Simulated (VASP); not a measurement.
# BeCd2S3 (P6/mmm) in VASP: further runs

The runs below take BeCd2S3 through relaxation of cell and atoms, single point, with PBE.

Program: VASP 6.6.1. These are calculated values, not measurements. Logs are shortened: lines on timing, memory, paths and dates and some standing lists are left out, and cuts for length are marked.

### Step 1. The cell of the first run

It takes space group P6/mmm (No. 191, hexagonal). The conventional cell has a = 6.239 Å, b = 6.239 Å, c = 3.623 Å, α = 90.00°, β = 90.00°, γ = 120.00°. Within 4.7 Å of Be (site symmetry 6/mmm) lie 6 Cd at 3.60 Å and 12 S at 3.61 Å and 2 Be at 3.62 Å. Within 3.4 Å of Cd (site symmetry -6m2) lie 6 S at 2.55 Å. Within 3.4 Å of S (site symmetry mmm) lie 4 Cd at 2.55 Å and 4 S at 3.12 Å.

The cell was generated, and may not be a known phase.

### Step 2. Relaxation of cell and atoms, PBE

The input, INCAR:

```
SYSTEM = BeCd2S3
PREC = Accurate ; ENCUT = 600
EDIFF = 1E-7 ; ISMEAR = 0
SIGMA = 0.15 ; LREAL = .FALSE.
LASPH = .TRUE. ; NELM = 120
ALGO = Normal ; ISIF = 3
LWAVE = .FALSE. ; LCHARG = .FALSE.
GGA = PE ; IBRION = 2
NSW = 36 ; EDIFFG = -0.08
GGA_COMPAT = .FALSE. ; NELMIN = 4
```

The input, KPOINTS:

```
regular mesh
0
G
  2 2 3
  0 0 0
```

The input, POSCAR:

```
BeCd2S3
1.0
    6.2388257000      0.0000000000      0.0000000000
   -3.1194128500      5.4029815500      0.0000000000
    0.0000000000      0.0000000000      3.6228347200
Be Cd S
1 2 3
Direct
    0.0000000000      0.0000000000      0.5000000000
    0.3333333300      0.6666666700      0.5000000000
    0.6666666700      0.3333333300      0.5000000000
    0.0000000000      0.5000000000      0.0000000000
    0.5000000000      0.0000000000      0.0000000000
    0.5000000000      0.5000000000      0.0000000000
```

Potentials or basis: VASP PAW PBE potentials, release 64 (Be, Cd, S).

Command:

```
cat potpaw_PBE.64/Be/POTCAR potpaw_PBE.64/Cd/POTCAR potpaw_PBE.64/S/POTCAR > POTCAR
mpirun -np 1 vasp_std > vasp.out
```

OUTCAR:

```text
SYSTEM = BeCd2S3
   PREC = Accurate
   ENCUT = 600
   EDIFF = 1E-7
   ISMEAR = 0
   LREAL = .FALSE.
   LASPH = .TRUE.
   NELM = 120
   ISIF = 3
   GGA = PE
   IBRION = 2
   NSW = 36
   EDIFFG = -0.08
   NELMIN = 4

 ion  position               nearest neighbor table
   1  0.000  0.000  0.500-
   2  0.333  0.667  0.500-   4 2.55   4 2.55   5 2.55   5 2.55   6 2.55   6 2.55   3 3.60   3 3.60
                             3 3.60
   3  0.667  0.333  0.500-   4 2.55   4 2.55   5 2.55   5 2.55   6 2.55   6 2.55   2 3.60   2 3.60
                             2 3.60
   4  0.000  0.500  0.000-   2 2.55   3 2.55   2 2.55   3 2.55
   5  0.500  0.000  0.000-   2 2.55   3 2.55   2 2.55   3 2.55
   6  0.500  0.500  0.000-   2 2.55   3 2.55   2 2.55   3 2.55

  LATTYP: Found a hexagonal cell.
 ALAT       =     6.2388257000
 C/A-ratio  =     0.5806917670

  Lattice vectors:

 A1 = (   6.2388257000,   0.0000000000,   0.0000000000)
 A2 = (  -3.1194128500,   5.4029815500,   0.0000000000)
 A3 = (   0.0000000000,   0.0000000000,   3.6228347200)

Analysis of symmetry for initial positions (statically):
=====================================================================
 Subroutine PRICEL returns:
 Original cell was already a primitive cell.

 Routine SETGRP: Setting up the symmetry group for a
 hexagonal supercell.

 Subroutine GETGRP returns: Found 24 space group operations
 (whereof 24 operations were pure point group operations)
 out of a pool of 24 trial point group operations.

The static configuration has the point symmetry D_6h.

Analysis of symmetry for dynamics (positions and initial velocities):
=====================================================================
 Subroutine PRICEL returns:
 Original cell was already a primitive cell.

 Routine SETGRP: Setting up the symmetry group for a
 hexagonal supercell.

 Subroutine GETGRP returns: Found 24 space group operations
 (whereof 24 operations were pure point group operations)
 out of a pool of 24 trial point group operations.

The dynamic configuration has the point symmetry D_6h.

 Subroutine INISYM returns: Found 24 space group operations
 (whereof 24 operations are pure point group operations),
 and found     1 'primitive' translations

----------------------------------------------------------------------------------------

                                     Primitive cell

  volume of cell :     122.1195

  direct lattice vectors                    reciprocal lattice vectors
     6.238825700  0.000000000  0.000000000     0.160286574  0.092541497  0.000000000
    -3.119412850  5.402981550  0.000000000     0.000000000  0.185082994  0.000000000
[... 65 lines left out ...]
   ICHARG =      2    charge: 1-file 2-atom 10-const
   ISPIN  =      1    spin polarized calculation?
   LNONCOLLINEAR =      F non collinear calculations
   LSORBIT =      F    spin-orbit coupling
   LASPH  =      T    aspherical Exc in radial PAW
   ENCUT  =  600.0 eV  44.10 Ry    6.64 a.u.  12.46 12.46  7.24*2*pi/ulx,y,z
   NELM   =    120;   NELMIN=  4; NELMDL= -5     # of ELM steps
   EDIFF  = 0.1E-06   stopping-criterion for ELM
   LREAL  =      F    real-space projection
   EDIFFG = -.8E-01   stopping-criterion for IOM
   NSW    =     36    number of steps for IOM
   IBRION =      2    ionic relax: 0-MD 1-quasi-New 2-CG
   NFREE  =      1    steps in history (QN), initial steepest desc. (CG)
   ISIF   =      3    stress and relaxation
   ISYM   =      2    0-nonsym 1-usesym 2-fastsym
   POTIM  = 0.5000    time-step for ionic-motion
   TEBEG  =    0.0;   TEEND  =   0.0 temperature during run
   PSTRESS=    0.0 pullay stress
   NELECT =      44.0000    total number of electrons
   NUPDOWN=      -1.0000    fix difference up-down
   EMIN   =  10.00;   EMAX   =-10.00  energy-range for DOS
   EFERMI =   0.00;   METHOD = LEGACY
   ISMEAR =     0;   SIGMA  =   0.15  broadening in eV -4-tet -1-fermi 0-gaus
   EFERMI_NEDOS =   21; number of points for ismear=-14 and -15
   IALGO  =     38    algorithm
   IMIX   =      4    mixing-type and parameters
     AMIX     =   0.40;   BMIX     =  1.00
     AMIX_MAG =   1.60;   BMIX_MAG =  1.00
  volume/ion in A,a.u.               =      20.35       137.35
  Fermi-wavevector in a.u.,A,eV,Ry     =   1.164924  2.201386 18.463745  1.357047
  Thomas-Fermi vector in A             =   2.301456
   LORBIT       =      0    0 simple, 1 ext, 2 COOP (PROOUT), +10 PAW based schemes
   GGA     = PE    functional components
   LHFCALC =     F    Hartree Fock is set to
   AEXX    =    0.0000 exact exchange contribution
   IVDW    =     0    specifies the selected vdW correction
   LEPSILON=     F    determine dielectric tensor
   LRPA    =     F    only Hartree local field effects (RPA)
 conjugate gradient relaxation of ions
 non-spin polarized calculation
 Gauss-broadening in eV      SIGMA  =   0.15
  energy-cutoff  :      600.00
  volume of cell :      122.12
 maximum number of plane-waves:      4094
 NGX is ok and might be reduce to    50
   NGX = 25   NGY = 25   NGZ = 15

--------------------------------------- Ionic step        1  -------------------------------------------

 number of electron      44.0000000 magnetization

 Free energy of the ion-electron system (eV)
  ---------------------------------------------------
  ext. energy  EPLUGINS =         0.00000000
  ---------------------------------------------------
  free energy    TOTEN  =       -13.07150730 eV

  energy without entropy =      -12.99945666  energy(sigma->0) =      -13.03548198

------------------------ aborting loop because EDIFF is reached ----------------------------------------

  FORCE on cell =-STRESS in cart. coord.  units (eV):
  Direction    XX          YY          ZZ          XY          YZ          ZX
  --------------------------------------------------------------------------------------
  -------------------------------------------------------------------------------------
  Total        7.2616414      7.2616414     11.4186178      0.0000000      0.0000000      0.0000000
  in kB       95.2709563     95.2709564    149.8094672      0.0000000      0.0000000      0.0000000
  external PRESSURE =     113.4504600 kB  Pullay stress =       0.0000000 kB
[... 187 lines left out ...]
--------------------------------------- Ionic step        6  -------------------------------------------

 number of electron      43.9999999 magnetization

 Free energy of the ion-electron system (eV)
  ---------------------------------------------------
  ext. energy  EPLUGINS =         0.00000000
  ---------------------------------------------------
  free energy    TOTEN  =       -13.73705916 eV

  energy without entropy =      -13.63038687  energy(sigma->0) =      -13.68372302

 E-fermi :   1.9189     XC(G=0):  -9.0503

 val. band max:        1.9098421719   @ k =   0.5000   0.0000   0.0000
 cond. band min:       1.9345054124   @ k =   0.0000   0.0000   0.3333
 fundamental gap:      0.0246632406
 Fermi energy:         1.9188876882

 k-point     1 :       0.0000    0.0000    0.0000
  band No.  band energies     occupation
      1     -11.3517      2.00000
      2      -9.9863      2.00000
      3      -9.9863      2.00000
      4      -6.8543      2.00000
      5      -6.5877      2.00000
      6      -6.5877      2.00000
[... 138 lines left out ...]
  FREE ENERGIE OF THE ION-ELECTRON SYSTEM (eV)
  ---------------------------------------------------
  free  energy   TOTEN  =       -13.7370591584 eV

  energy  without entropy=      -13.6303868723  energy(sigma->0) =      -13.68372302

 reached required accuracy - stopping structural energy minimisation
```

CONTCAR:

```text
BeCd2S3
   1.00000000000000
     6.6136206106630624    0.0000000000000000    0.0000000000000000
    -3.3068103053315312    5.7275634645817659   -0.0000000000000000
     0.0000000000000000    0.0000000000000000    3.8100573555981665
  Be              Cd              S
     1     2     3
Direct
     1.0000000000000000    0.0000000000000000    0.5000000000000000
     0.3333333300000021    0.6666666699999979    0.5000000000000000
     0.6666666699999979    0.3333333300000021    0.5000000000000000
     1.0000000000000000    0.5000000000000000    0.0000000000000000
     0.5000000000000000    0.0000000000000000    0.0000000000000000
     0.5000000000000000    0.5000000000000000    0.0000000000000000

  0.00000000E+00  0.00000000E+00  0.00000000E+00
  0.00000000E+00  0.00000000E+00  0.00000000E+00
  0.00000000E+00  0.00000000E+00  0.00000000E+00
  0.00000000E+00  0.00000000E+00  0.00000000E+00
  0.00000000E+00  0.00000000E+00  0.00000000E+00
  0.00000000E+00  0.00000000E+00  0.00000000E+00
```

Wall time 3.6 min (1 thread of Intel Xeon 8259CL, shared host); peak memory 0.27 GiB.

Results:

| Item | Value |
| --- | --- |
| Free energy | -13.7371 eV |
| Relaxed volume | 24.05 Å³/atom |
| Relaxed cell | a = 6.614 Å, b = 6.614 Å, c = 3.810 Å, α = 90.00°, β = 90.00°, γ = 120.00° |
| Space group after relaxing (to 0.1 Å) | P6/mmm (No. 191) |
| Energy gained by relaxing | 110.9 meV/atom |
| Ionic steps | 6 |
| Pressure after relaxing | 0.0 GPa |
| Band gap on the k mesh | zero (bands 22 and 23 overlap by 0.29 eV) |

The path:
```csv
step,energy change (eV),largest force (eV/Å),pressure (GPa),volume (Å³)
1,0.0000,0.0000,11.35,122.12
2,-0.5931,0.0000,-2.02,149.36
3,-0.6452,0.0000,0.21,142.09
4,-0.6452,0.0000,0.07,142.51
5,-0.6510,0.0000,0.05,142.97
6,-0.6656,0.0000,0.03,144.32
```

Final structure:
```
Be Cd S
1.0
     6.61362    0.00000    0.00000
    -3.30681    5.72756    0.00000
     0.00000    0.00000    3.81006
Be Cd S
1 2 3
Cartesian
  6.6136 0.0000 1.9050
  0.0000 3.8184 1.9050
  3.3068 1.9092 1.9050
  4.9602 2.8638 0.0000
  3.3068 0.0000 0.0000
  1.6534 2.8638 0.0000
```

Levels at points of the mesh, in eV from the Fermi level:
| k point | band 19 | band 20 | band 21 | band 22 | band 23 | band 24 | band 25 | band 26 |
| --- | --- | --- | --- | --- | --- | --- | --- | --- |
| (0.00, 0.00, 0.00) | -0.46 | -0.46 | -0.25 | -0.25 | -0.17 | 0.74 | 3.54 | 3.54 |
| (0.50, 0.00, 0.00) | -1.90 | -1.28 | -0.46 | -0.17 | -0.01 | 1.35 | 2.99 | 3.19 |

Caveat: the k points lie up to 0.55 Å⁻¹ apart in the final cell; the volume moved by over 15 % at a fixed basis, so the end points are rough; semilocal functionals underestimate gaps, and a narrow one can read as zero.

### Step 3. Single point, PBE

This run uses another cell than the first one, of 24.20 Å³/atom.

The input, INCAR:

```
SYSTEM = BeCd2S3
PREC = Accurate ; ENCUT = 600
EDIFF = 1E-6 ; ISMEAR = 0
SIGMA = 0.15 ; LREAL = .FALSE.
LASPH = .TRUE. ; NELM = 120
ALGO = Normal ; ISIF = 2
LWAVE = .FALSE. ; LCHARG = .TRUE.
GGA = PE ; LELF = .TRUE.
LVHAR = .TRUE. ; NBANDS = 31
GGA_COMPAT = .FALSE.
```

The input, KPOINTS:

```
regular mesh
0
G
  3 3 3
  0 0 0
```

The input, POSCAR:

```
BeCd2S3
1.0
    6.7784373931      0.0000000000      0.0000000000
   -3.3892186965      5.8702989804      0.0000000000
    0.0000000000      0.0000000000      3.6492651939
Be Cd S
1 2 3
Direct
    0.0000000000      0.0000000000      0.0000000000
    0.6666666667      0.3333333333      0.0000000000
    0.3333333333      0.6666666667      0.0000000000
    0.5000000000      0.5000000000      0.5000000000
    0.5000000000      0.0000000000      0.5000000000
    0.0000000000      0.5000000000      0.5000000000
```

Potentials or basis: VASP PAW PBE potentials, release 64 (Be, Cd, S).

Command:

```
cat potpaw_PBE.64/Be/POTCAR potpaw_PBE.64/Cd/POTCAR potpaw_PBE.64/S/POTCAR > POTCAR
mpirun -np 1 vasp_std > vasp.out
```

OUTCAR:

```text
SYSTEM = BeCd2S3
   PREC = Accurate
   ENCUT = 600
   EDIFF = 1E-6
   ISMEAR = 0
   LREAL = .FALSE.
   LASPH = .TRUE.
   NELM = 120
   ISIF = 2
   GGA = PE

 ion  position               nearest neighbor table
   1  0.000  0.000  0.000-
   2  0.667  0.333  0.000-   5 2.68   5 2.68   6 2.68   6 2.68   4 2.68   4 2.68
   3  0.333  0.667  0.000-   5 2.68   5 2.68   6 2.68   6 2.68   4 2.68   4 2.68
   4  0.500  0.500  0.500-   2 2.68   3 2.68   2 2.68   3 2.68
   5  0.500  0.000  0.500-   2 2.68   3 2.68   2 2.68   3 2.68
   6  0.000  0.500  0.500-   2 2.68   3 2.68   2 2.68   3 2.68

  LATTYP: Found a hexagonal cell.
 ALAT       =     6.7784373931
 C/A-ratio  =     0.5383637824

  Lattice vectors:

 A1 = (   6.7784373931,   0.0000000000,   0.0000000000)
 A2 = (  -3.3892186965,   5.8702989804,   0.0000000000)
 A3 = (   0.0000000000,   0.0000000000,   3.6492651939)

Analysis of symmetry for initial positions (statically):
=====================================================================
 Subroutine PRICEL returns:
 Original cell was already a primitive cell.

 Routine SETGRP: Setting up the symmetry group for a
 hexagonal supercell.

 Subroutine GETGRP returns: Found 24 space group operations
 (whereof 24 operations were pure point group operations)
 out of a pool of 24 trial point group operations.

The static configuration has the point symmetry D_6h.

Analysis of symmetry for dynamics (positions and initial velocities):
=====================================================================
 Subroutine PRICEL returns:
 Original cell was already a primitive cell.

 Routine SETGRP: Setting up the symmetry group for a
 hexagonal supercell.

 Subroutine GETGRP returns: Found 24 space group operations
 (whereof 24 operations were pure point group operations)
 out of a pool of 24 trial point group operations.

The dynamic configuration has the point symmetry D_6h.

 Subroutine INISYM returns: Found 24 space group operations
 (whereof 24 operations are pure point group operations),
[... 108 lines left out ...]
  Thomas-Fermi vector in A             =   2.235978
   LORBIT       =      0    0 simple, 1 ext, 2 COOP (PROOUT), +10 PAW based schemes
   GGA     = PE    functional components
   LHFCALC =     F    Hartree Fock is set to
   AEXX    =    0.0000 exact exchange contribution
   IVDW    =     0    specifies the selected vdW correction
   LEPSILON=     F    determine dielectric tensor
   LRPA    =     F    only Hartree local field effects (RPA)
 non-spin polarized calculation
 Gauss-broadening in eV      SIGMA  =   0.15
  energy-cutoff  :      600.00
  volume of cell :      145.21
 maximum number of plane-waves:      4869
 NGX is ok and might be reduce to    54
   NGX = 27   NGY = 27   NGZ = 15

 number of electron      43.9999998 magnetization

 Free energy of the ion-electron system (eV)
  ---------------------------------------------------
  ext. energy  EPLUGINS =         0.00000000
  ---------------------------------------------------
  free energy    TOTEN  =       -13.81911660 eV

  energy without entropy =      -13.72078883  energy(sigma->0) =      -13.76995272

 E-fermi :   1.6804     XC(G=0):  -9.0051

 val. band max:        1.6366440681   @ k =   0.0000   0.0000   0.0000
 cond. band min:       1.6909472048   @ k =   0.3333   0.3333   0.0000
 fundamental gap:      0.0543031366
 Fermi energy:         1.6804096799

 k-point     1 :       0.0000    0.0000    0.0000
  band No.  band energies     occupation
      1     -11.3290      2.00000
      2     -10.1203      2.00000
      3     -10.1203      2.00000
      4      -6.8605      2.00000
      5      -6.5386      2.00000
      6      -6.5386      2.00000
[... 193 lines left out ...]
     30       8.6387      0.00000
     31       8.6388      0.00000

------------------------ aborting loop because EDIFF is reached ----------------------------------------

  FORCE on cell =-STRESS in cart. coord.  units (eV):
  Direction    XX          YY          ZZ          XY          YZ          ZX
  --------------------------------------------------------------------------------------
  -------------------------------------------------------------------------------------
  Total        0.6588471      0.6588471     -0.2385386      0.0000000     -0.0000000      0.0000000
  in kB        7.2694237      7.2694237     -2.6319280      0.0000000     -0.0000000      0.0000000
  external PRESSURE =       3.9689731 kB  Pullay stress =       0.0000000 kB

 VOLUME and BASIS-vectors are now :
 -----------------------------------------------------------------------------
  energy-cutoff  :      600.00
  volume of cell :      145.21
      direct lattice vectors                 reciprocal lattice vectors
     6.778437393  0.000000000  0.000000000     0.147526626  0.085174537  0.000000000
    -3.389218696  5.870298980  0.000000000     0.000000000  0.170349075  0.000000000
     0.000000000  0.000000000  3.649265194     0.000000000  0.000000000  0.274027769

 POSITION                                       TOTAL-FORCE (eV/Angst)
 -----------------------------------------------------------------------------------
      0.00000      0.00000      0.00000        -0.000000      0.000000      0.000000
      3.38922      1.95677      0.00000         0.000000      0.000000      0.000000
     -0.00000      3.91353      0.00000        -0.000000      0.000000      0.000000
      1.69461      2.93515      1.82463        -0.000000      0.000000      0.000000
      3.38922      0.00000      1.82463        -0.000000      0.000000      0.000000
     -1.69461      2.93515      1.82463        -0.000000      0.000000      0.000000
 -----------------------------------------------------------------------------------
    total drift:                                0.000000      0.000000     -0.000000

  FREE ENERGIE OF THE ION-ELECTRON SYSTEM (eV)
  ---------------------------------------------------
  free  energy   TOTEN  =       -13.8191166021 eV

  energy  without entropy=      -13.7207888302  energy(sigma->0) =      -13.76995272
```

Wall time 80 s (1 thread of Intel Xeon 8481C, shared host); peak memory 0.28 GiB.

Results:

| Quantity | Value |
| --- | --- |
| Free energy | -13.8191 eV |
| Pressure | 0.4 GPa |
| Band gap on the k mesh | zero (bands 22 and 23 overlap by 0.21 eV) |

Levels at points of the mesh, in eV from the Fermi level:
| k point | band 18 | band 19 | band 20 | band 21 | band 22 | band 23 | band 24 | band 25 | band 26 | band 27 |
| --- | --- | --- | --- | --- | --- | --- | --- | --- | --- | --- |
| (0.00, 0.00, 0.00) | -1.62 | -0.29 | -0.29 | -0.15 | -0.04 | -0.04 | 1.19 | 3.58 | 3.58 | 4.71 |

Caveat: the k points lie up to 0.57 Å⁻¹ apart; semilocal functionals underestimate gaps, and a narrow one can read as zero.

[end of part 1 of 2]

The gap in the log of VASP goes by the Fermi energy; the results here count the filled bands.